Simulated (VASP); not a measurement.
Be7S:

```
Be S
1.0
     5.18440    0.00000    0.00000
    -2.59220    4.48982    0.00000
     0.00000    0.00000    4.25717
Be S
7 1
Direct
  0.00071 0.50036 0.00000
  0.49964 0.50036 0.00000
  0.49964 0.99929 0.00000
  0.16737 0.33474 0.50000
  0.16737 0.83263 0.50000
  0.66526 0.83263 0.50000
  0.66667 0.33333 0.50000
  0.00000 0.00000 0.00000
```

The cell was generated, and may not be a known phase.

* Program: VASP 6.6.1
* Task: relaxation of cell and atoms
* Functional: PBE
* Potentials or basis: VASP PAW PBE potentials, release 64 (Be, S)
* Cutoff: 600 eV
* k mesh: 4 × 4 × 4
* Occupations: gaussian, width 0.2 eV
* Spin: no spin polarisation

At the start: pressure -18.1 GPa; volume 12.39 Å³/atom.

**Question.** Where does the relaxation end?

**Answer.** Over 8 steps the energy falls by 300.4 meV/atom and the volume is 9.41 Å³/atom (-24.1 %); space group P-6m2 (No. 187, to 0.1 Å) before and after.

Step by step:
| step | energy change (eV) | largest force (eV/Å) | pressure (GPa) | volume (Å³) |
| --- | --- | --- | --- | --- |
| 1 | 0.0000 | 0.3672 | -18.06 | 99.09 |
| 2 | -1.8019 | 0.1538 | -7.20 | 80.35 |
| 3 | -2.0420 | 0.1353 | 0.44 | 73.87 |
| 4 | -2.0507 | 0.1276 | 2.50 | 72.48 |
| 5 | -2.3074 | 0.2004 | 3.80 | 71.79 |
| 6 | -2.3396 | 0.2085 | 5.01 | 71.42 |
| 7 | -2.4026 | 0.0254 | 0.18 | 74.86 |
| 8 | -2.4031 | 0.0437 | -0.30 | 75.26 |

Final structure:
```yaml
crystal:
  lattice:
    - [4.48494, 0.00000, 0.00000]
    - [-2.24247, 3.88407, 0.00000]
    - [0.00000, 0.00000, 4.32018]
  atoms:
    - { symbol: Be, position: [0.99526, 0.49763, 0.00000] }
    - { symbol: Be, position: [0.50237, 0.49763, 0.00000] }
    - { symbol: Be, position: [0.50237, 0.00474, 0.00000] }
    - { symbol: Be, position: [0.16866, 0.33733, 0.50000] }
    - { symbol: Be, position: [0.16866, 0.83134, 0.50000] }
    - { symbol: Be, position: [0.66267, 0.83134, 0.50000] }
    - { symbol: Be, position: [0.66667, 0.33333, 0.50000] }
    - { symbol: S, position: [0.00000, 0.00000, 0.00000] }
```

Caveat: the k points lie up to 0.40 Å⁻¹ apart in the final cell, too coarse for converged energies and pressures of a metal; the volume moved by over 15 % at a fixed basis, so the end points are rough; the relaxation stopped at a loose force limit of 0.08 eV/Å, so its end isn't a converged minimum.

The PBE cell relaxation behind this (8 atoms in its input) needed 5.9 min of wall time on one MPI rank of Intel Xeon 8481C. The command was `mpirun -np 1 vasp_std > vasp.out`. The host was shared with other jobs.
